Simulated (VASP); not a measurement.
# B2W: single point with r2SCAN

Crystal: B2W.

```
CELL_PARAMETERS angstrom
3.02000 0.00000 0.00000
-1.51000 2.61540 0.00000
0.00000 0.00000 3.05000
ATOMIC_POSITIONS crystal
B 0.33333 0.66667 0.50000
B 0.66667 0.33333 0.50000
W 0.00000 0.00000 0.00000
```

```yaml
Program: VASP 6.6.1
Task: single point
Functional: r2SCAN
Potentials_or_basis: VASP PAW PBE potentials, release 64 (B, W_sv)
Cutoff: 550 eV
k_mesh: 11 × 11 × 10
Occupations: gaussian, width 0.1 eV
Spin: no spin polarisation
```

```yaml
Pressure: 34.1 GPa
Band_gap_on_the_k_mesh: zero (bands 10 and 11 overlap by 5.06 eV)
```

Stress tensor (GPa, compression positive):
```
29.07  0.00  0.00
 0.00 29.07  0.00
 0.00  0.00 44.19
```

Levels at points of the mesh, in eV from the Fermi level:
```
           k point  band 7  band 8  band 9  band 10  band 11  band 12  band 13  band 14
(0.00, 0.00, 0.00)   -6.59   -6.45   -4.00     0.38     0.38     3.59     3.59     3.63
(0.00, 0.00, 0.50)   -3.92   -3.92   -3.09    -3.09    -2.81    -2.81     0.90     3.54
```

It took 110 s on 1 thread of Intel Xeon 8481C, on a shared host, peak memory 0.18 GiB.

Caveat: the stress differs along the axes, from 29 to 44 GPa; the PAW data sets were made with another functional, which shifts forces and pressure a little; spin-orbit coupling is left out, which moves the levels of the heavy elements.
